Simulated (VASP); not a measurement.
# YRh2 (Fd-3m) in VASP: notebook

The runs below take YRh2 through single point, relaxation of cell and atoms, with LDA.

Everything below comes from runs of VASP 6.6.1. Logs are shortened: lines on timing, memory, paths and dates and some standing lists are left out, and cuts for length are marked.

**1. The cell of the first run**

It takes space group Fd-3m (No. 227, cubic). The conventional cell has a = 7.382 Å, b = 7.382 Å, c = 7.382 Å, α = 90.00°, β = 90.00°, γ = 90.00°. Within 4.0 Å of Y (site symmetry -43m) lie 12 Rh at 3.06 Å and 4 Y at 3.20 Å. Rh (site symmetry -3m) has 6 Rh at 2.61 Å and 6 Y at 3.06 Å within 3.4 Å.

**2. Single point, LDA**

INCAR reads:

```
SYSTEM = YRh2
PREC = Accurate
ENCUT = 500
EDIFF = 1E-6
ISMEAR = -1
SIGMA = 0.05
LREAL = .FALSE.
LASPH = .TRUE.
NELM = 120
ALGO = Normal
ISIF = 2
LWAVE = .FALSE.
LCHARG = .FALSE.
GGA = CA
NBANDS = 50
GGA_COMPAT = .FALSE.
```

KPOINTS reads:

```
Automatic mesh
0
G
  8 8 8
  0 0 0
```

POSCAR reads:

```
YRh2
1.0
    0.0000000000      3.6908718891      3.6908718891
    3.6908718891      0.0000000000      3.6908718891
    3.6908718891      3.6908718891      0.0000000000
Y Rh
2 4
Direct
    0.0000000000      0.0000000000      0.0000000000
    0.2500000000      0.2500000000      0.2500000000
    0.6250000000      0.6250000000      0.6250000000
    0.1250000000      0.6250000000      0.6250000000
    0.6250000000      0.6250000000      0.1250000000
    0.6250000000      0.1250000000      0.6250000000
```

Potentials or basis: VASP PAW LDA potentials, release 64 (Y_sv, Rh_pv).

Command:

```console
$ cat potpaw_LDA.64/Y_sv/POTCAR potpaw_LDA.64/Rh_pv/POTCAR > POTCAR
$ mpirun -np 1 vasp_std > vasp.out
```

OUTCAR:

```text
SYSTEM = YRh2
   PREC = Accurate
   ENCUT = 500
   EDIFF = 1E-6
   ISMEAR = -1
   LREAL = .FALSE.
   LASPH = .TRUE.
   NELM = 120
   ISIF = 2
   GGA = CA

 ion  position               nearest neighbor table
   1  0.000  0.000  0.000-   5 3.06   5 3.06   4 3.06   5 3.06   6 3.06   3 3.06   3 3.06   4 3.06
                             6 3.06   6 3.06   3 3.06   4 3.06   2 3.20   2 3.20   2 3.20   2 3.20
   2  0.250  0.250  0.250-   4 3.06   5 3.06   6 3.06   5 3.06   5 3.06   6 3.06   3 3.06   4 3.06
                             3 3.06   3 3.06   4 3.06   6 3.06   1 3.20   1 3.20   1 3.20   1 3.20
   3  0.625  0.625  0.625-   4 2.61   5 2.61   6 2.61   5 2.61   6 2.61   4 2.61   1 3.06   2 3.06
                             1 3.06   2 3.06   1 3.06   2 3.06
   4  0.125  0.625  0.625-   3 2.61   5 2.61   6 2.61   3 2.61   5 2.61   6 2.61   1 3.06   2 3.06
                             2 3.06   1 3.06   2 3.06   1 3.06
   5  0.625  0.625  0.125-   3 2.61   3 2.61   4 2.61   6 2.61   6 2.61   4 2.61   1 3.06   2 3.06
                             1 3.06   2 3.06   1 3.06   2 3.06
   6  0.625  0.125  0.625-   3 2.61   5 2.61   3 2.61   4 2.61   5 2.61   4 2.61   1 3.06   2 3.06
                             1 3.06   2 3.06   1 3.06   2 3.06

  LATTYP: Found a face centered cubic cell.
 ALAT       =     7.3817437782

  Lattice vectors:

 A1 = (   0.0000000000,   3.6908718891,   3.6908718891)
 A2 = (   3.6908718891,   0.0000000000,   3.6908718891)
 A3 = (   3.6908718891,   3.6908718891,   0.0000000000)

Analysis of symmetry for initial positions (statically):
=====================================================================
 Subroutine PRICEL returns:
 Original cell was already a primitive cell.

 Routine SETGRP: Setting up the symmetry group for a
 face centered cubic supercell.

 Subroutine GETGRP returns: Found 48 space group operations
 (whereof 24 operations were pure point group operations)
 out of a pool of 48 trial point group operations.

The static configuration has the point symmetry T_d .
 The point group associated with its full space group is O_h .

Analysis of symmetry for dynamics (positions and initial velocities):
=====================================================================
 Subroutine PRICEL returns:
 Original cell was already a primitive cell.

 Routine SETGRP: Setting up the symmetry group for a
 face centered cubic supercell.

 Subroutine GETGRP returns: Found 48 space group operations
 (whereof 24 operations were pure point group operations)
 out of a pool of 48 trial point group operations.

The dynamic configuration has the point symmetry T_d .
 The point group associated with its full space group is O_h .

 Subroutine INISYM returns: Found 48 space group operations
 (whereof 24 operations are pure point group operations),
 and found     1 'primitive' translations

----------------------------------------------------------------------------------------

                                     Primitive cell

  volume of cell :     100.5581

  direct lattice vectors                    reciprocal lattice vectors
     0.000000000  3.690871889  3.690871889    -0.135469346  0.135469346  0.135469346
     3.690871889  0.000000000  3.690871889     0.135469346 -0.135469346  0.135469346
     3.690871889  3.690871889  0.000000000     0.135469346  0.135469346 -0.135469346

  length of vectors
     5.219681083  5.219681083  5.219681083     0.234639790  0.234639790  0.234639790

  position of ions in fractional coordinates (direct lattice)
     0.000000000  0.000000000  0.000000000
     0.250000000  0.250000000  0.250000000
     0.625000000  0.625000000  0.625000000
     0.125000000  0.625000000  0.625000000
     0.625000000  0.625000000  0.125000000
     0.625000000  0.125000000  0.625000000

  ion indices of the primitive-cell ions
   primitive index   ion index
                 1           1
                 2           2
                 3           3
                 4           4
                 5           5
                 6           6

----------------------------------------------------------------------------------------

 KPOINTS: Automatic mesh

Automatic generation of k-mesh.
 Grid dimensions read from file:
 generate k-points for:    8    8    8

 Generating k-lattice:

  Cartesian coordinates                     Fractional coordinates (reciprocal lattice)
    -0.016933668  0.016933668  0.016933668     0.125000000  0.000000000  0.000000000
     0.016933668 -0.016933668  0.016933668     0.000000000  0.125000000  0.000000000
     0.016933668  0.016933668 -0.016933668     0.000000000  0.000000000  0.125000000

  Length of vectors
     0.029329974  0.029329974  0.029329974

  Shift w.r.t. Gamma in fractional coordinates (k-lattice)
     0.000000000  0.000000000  0.000000000

 Subroutine IBZKPT returns following result:
 ===========================================

 Found     29 irreducible k-points:

 Following reciprocal coordinates:
            Coordinates               Weight
  0.000000  0.000000  0.000000      1.000000
  0.125000  0.000000  0.000000      8.000000
  0.250000  0.000000  0.000000      8.000000
  0.375000  0.000000  0.000000      8.000000
  0.500000  0.000000  0.000000      4.000000
  0.125000  0.125000  0.000000      6.000000
[... 16 lines left out ...]
  0.500000  0.250000  0.125000     48.000000
 -0.375000  0.250000  0.125000     24.000000
 [... further k-points ...]
   k-points           NKPTS =     29   k-points in BZ     NKDIM =     29   number of bands    NBANDS=     50
   number of dos      NEDOS =    301   number of ions     NIONS =      6
   total plane-waves  NPLWV =  64000
   dimension x,y,z NGX =    40 NGY =   40 NGZ =   40
   dimension x,y,z NGXF=    80 NGYF=   80 NGZF=   80
   ions per type =               2   4
   NGX,Y,Z   is equivalent  to a cutoff of  12.74, 12.74, 12.74 a.u.
   NGXF,Y,Z  is equivalent  to a cutoff of  25.48, 25.48, 25.48 a.u.
 SYSTEM =  YRh2
   PREC   = accura    normal or accurate (medium, high low for compatibility)
   ISTART =      0    job   : 0-new  1-cont  2-samecut
   ICHARG =      2    charge: 1-file 2-atom 10-const
   ISPIN  =      1    spin polarized calculation?
   LNONCOLLINEAR =      F non collinear calculations
   LSORBIT =      F    spin-orbit coupling
   LASPH  =      T    aspherical Exc in radial PAW
   ENCUT  =  500.0 eV  36.75 Ry    6.06 a.u.   9.52  9.52  9.52*2*pi/ulx,y,z
   NELM   =    120;   NELMIN=  2; NELMDL= -5     # of ELM steps
   EDIFF  = 0.1E-05   stopping-criterion for ELM
   LREAL  =      F    real-space projection
   EDIFFG = 0.1E-04   stopping-criterion for IOM
   NSW    =      0    number of steps for IOM
   IBRION =     -1    ionic relax: 0-MD 1-quasi-New 2-CG
   NFREE  =      0    steps in history (QN), initial steepest desc. (CG)
   ISIF   =      2    stress and relaxation
   ISYM   =      2    0-nonsym 1-usesym 2-fastsym
   POTIM  = 0.5000    time-step for ionic-motion
   TEBEG  =    0.0;   TEEND  =   0.0 temperature during run
   PSTRESS=    0.0 pullay stress
   NELECT =      82.0000    total number of electrons
   NUPDOWN=      -1.0000    fix difference up-down
   EMIN   =  10.00;   EMAX   =-10.00  energy-range for DOS
   EFERMI =   0.00;   METHOD = LEGACY
   ISMEAR =    -1;   SIGMA  =   0.05  broadening in eV -4-tet -1-fermi 0-gaus
   EFERMI_NEDOS =   21; number of points for ismear=-14 and -15
   IALGO  =     38    algorithm
   IMIX   =      4    mixing-type and parameters
     AMIX     =   0.40;   BMIX     =  1.00
     AMIX_MAG =   1.60;   BMIX_MAG =  1.00
  volume/ion in A,a.u.               =      16.76       113.10
  Fermi-wavevector in a.u.,A,eV,Ry     =   1.529468  2.890276 31.827745  2.339273
  Thomas-Fermi vector in A             =   2.637085
   LORBIT       =      0    0 simple, 1 ext, 2 COOP (PROOUT), +10 PAW based schemes
   GGA     = CA    functional components
   LHFCALC =     F    Hartree Fock is set to
   AEXX    =    0.0000 exact exchange contribution
   IVDW    =     0    specifies the selected vdW correction
   LEPSILON=     F    determine dielectric tensor
   LRPA    =     F    only Hartree local field effects (RPA)
 non-spin polarized calculation
  energy-cutoff  :      500.00
  volume of cell :      100.56
 maximum number of plane-waves:      2637
 NGX is ok and might be reduce to    40

 number of electron      81.9999978 magnetization

 Free energy of the ion-electron system (eV)
  ---------------------------------------------------
  ext. energy  EPLUGINS =         0.00000000
  ---------------------------------------------------
  free energy    TOTEN  =       -53.14662976 eV

  energy without entropy =      -53.12664780  energy(sigma->0) =      -53.13663878

 E-fermi :   8.5232     XC(G=0): -12.9075

 val. band max:        8.5202591625   @ k =   0.2500   0.2500   0.0000
 cond. band min:       8.6197900947   @ k =  -0.3750   0.3750   0.1250
 fundamental gap:      0.0995309322
 Fermi energy:         8.5232351724

 k-point     1 :       0.0000    0.0000    0.0000
  band No.  band energies     occupation
      1     -38.1338      2.00000
      2     -37.6716      2.00000
      3     -37.6716      2.00000
      4     -37.6716      2.00000
      5     -37.5150      2.00000
      6     -37.5150      2.00000
[... 42 lines left out ...]
     49      11.1060      0.00000
     50      11.1060      0.00000

 k-point     2 :       0.1250    0.0000    0.0000
  band No.  band energies     occupation
      1     -38.1137      2.00000
      2     -37.6677      2.00000
      3     -37.6625      2.00000
      4     -37.6625      2.00000
      5     -37.5103      2.00000
      6     -37.5103      2.00000
[... 42 lines left out ...]
     49      11.0270      0.00000
     50      11.9445      0.00000

 k-point     3 :       0.2500    0.0000    0.0000
  band No.  band energies     occupation
      1     -38.0617      2.00000
      2     -37.6532      2.00000
      3     -37.6409      2.00000
      4     -37.6409      2.00000
      5     -37.4930      2.00000
      6     -37.4930      2.00000
[... 42 lines left out ...]
     49      11.0477      0.00000
     50      12.5478      0.00000

 k-point     4 :       0.3750    0.0000    0.0000
  band No.  band energies     occupation
      1     -38.0035      2.00000
      2     -37.6208      2.00000
      3     -37.6208      2.00000
      4     -37.6198      2.00000
      5     -37.4556      2.00000
      6     -37.4556      2.00000
[... 999 lines left out ...]
 k-point    23 :       0.5000    0.2500    0.1250
  band No.  band energies     occupation
      1     -37.9527      2.00000
      2     -37.6803      2.00000
      3     -37.5831      2.00000
      4     -37.5767      2.00000
      5     -37.4765      2.00000
      6     -37.4489      2.00000
[... 42 lines left out ...]
     49      11.3526      0.00000
     50      12.8208      0.00000

 k-point    24 :      -0.3750    0.2500    0.1250
  band No.  band energies     occupation
      1     -37.9225      2.00000
      2     -37.6799      2.00000
      3     -37.5733      2.00000
      4     -37.5637      2.00000
      5     -37.4922      2.00000
      6     -37.4221      2.00000
[... 42 lines left out ...]
     49      11.6942      0.00000
     50      12.1659      0.00000

 [... further k-points ...]

------------------------ aborting loop because EDIFF is reached ----------------------------------------

  FORCE on cell =-STRESS in cart. coord.  units (eV):
  Direction    XX          YY          ZZ          XY          YZ          ZX
  --------------------------------------------------------------------------------------
  -------------------------------------------------------------------------------------
  Total        0.2476351      0.2476351      0.2476351     -0.0000000     -0.0000000      0.0000000
  in kB        3.9455342      3.9455342      3.9455342     -0.0000000     -0.0000000      0.0000000
  external PRESSURE =       3.9455342 kB  Pullay stress =       0.0000000 kB

 VOLUME and BASIS-vectors are now :
 -----------------------------------------------------------------------------
  energy-cutoff  :      500.00
  volume of cell :      100.56
      direct lattice vectors                 reciprocal lattice vectors
     0.000000000  3.690871889  3.690871889    -0.135469346  0.135469346  0.135469346
     3.690871889  0.000000000  3.690871889     0.135469346 -0.135469346  0.135469346
     3.690871889  3.690871889  0.000000000     0.135469346  0.135469346 -0.135469346

 POSITION                                       TOTAL-FORCE (eV/Angst)
 -----------------------------------------------------------------------------------
      0.00000      0.00000      0.00000         0.000000      0.000000      0.000000
      1.84544      1.84544      1.84544        -0.000000     -0.000000     -0.000000
      4.61359      4.61359      4.61359        -0.000000     -0.000000     -0.000000
      4.61359      2.76815      2.76815        -0.000000     -0.000000     -0.000000
      2.76815      2.76815      4.61359        -0.000000     -0.000000     -0.000000
      2.76815      4.61359      2.76815        -0.000000     -0.000000     -0.000000
 -----------------------------------------------------------------------------------
    total drift:                                0.000000      0.000000      0.000000

  FREE ENERGIE OF THE ION-ELECTRON SYSTEM (eV)
  ---------------------------------------------------
  free  energy   TOTEN  =       -53.1466297619 eV

  energy  without entropy=      -53.1266477987  energy(sigma->0) =      -53.13663878
```

Wall time 3.1 min (1 thread of Oxide Virtual Turin-like, shared host); peak memory 0.24 GiB.

Results:

| Quantity | Value |
| --- | --- |
| Free energy | -53.1466 eV |
| Pressure | 0.4 GPa |
| Band gap on the k mesh | zero (bands 41 and 42 overlap by 1.13 eV) |

(Part 1 of 2 ends here.)

The gap in the log of VASP goes by the Fermi energy; the results here count the filled bands.